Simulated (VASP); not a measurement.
A run of VASP 6.6.1 is set up as follows.

The input INCAR:

```
SYSTEM = Pd
PREC = Accurate
ENCUT = 500
EDIFF = 1E-7
ISMEAR = 0
SIGMA = 0.1
LREAL = .FALSE.
LASPH = .TRUE.
NELM = 120
ALGO = Normal
ISIF = 3
LWAVE = .FALSE.
LCHARG = .FALSE.
GGA = PS
IBRION = 2
NSW = 100
EDIFFG = -0.005
GGA_COMPAT = .FALSE.
NELMIN = 4
```

The input KPOINTS:

```
Automatic mesh
0
G
  18 18 18
  0 0 0
```

Contents of POSCAR:

```
Pd
1.0
    0.0000000000      1.9530630739      1.9530630739
    1.9530630739      0.0000000000      1.9530630739
    1.9530630739      1.9530630739      0.0000000000
Pd
1
Direct
    0.0000000000      0.0000000000      0.0000000000
```

Potentials or basis: VASP PAW PBE potentials, release 64 (Pd).

The run is started by

```bash
$ cat potpaw_PBE.64/Pd/POTCAR > POTCAR
$ mpirun -np 1 vasp_std > vasp.out
```

Q: Predict the relaxed volume.

A: 14.53 Å³/atom.

Q: Estimate the band gap on the k mesh.

A: Zero (bands 5 and 6 overlap by 1.63 eV).

Final structure:
```cif
data_structure
_symmetry_space_group_name_H-M 'P 1'
_symmetry_Int_Tables_number 1
_cell_length_a 2.7389
_cell_length_b 2.7389
_cell_length_c 2.7389
_cell_angle_alpha 60.000
_cell_angle_beta 60.000
_cell_angle_gamma 60.000
_cell_volume 14.53
loop_
_atom_site_label
_atom_site_type_symbol
_atom_site_fract_x
_atom_site_fract_y
_atom_site_fract_z
_atom_site_occupancy
Pd1 Pd 0.00000 0.00000 0.00000 1
```

Caveat: the PAW data sets were made with another functional, which shifts forces and pressure a little.

Time and hardware: the PBEsol cell relaxation behind this took 94 s on one MPI rank of Intel Xeon 8481C. The host was shared, so the time is rough.
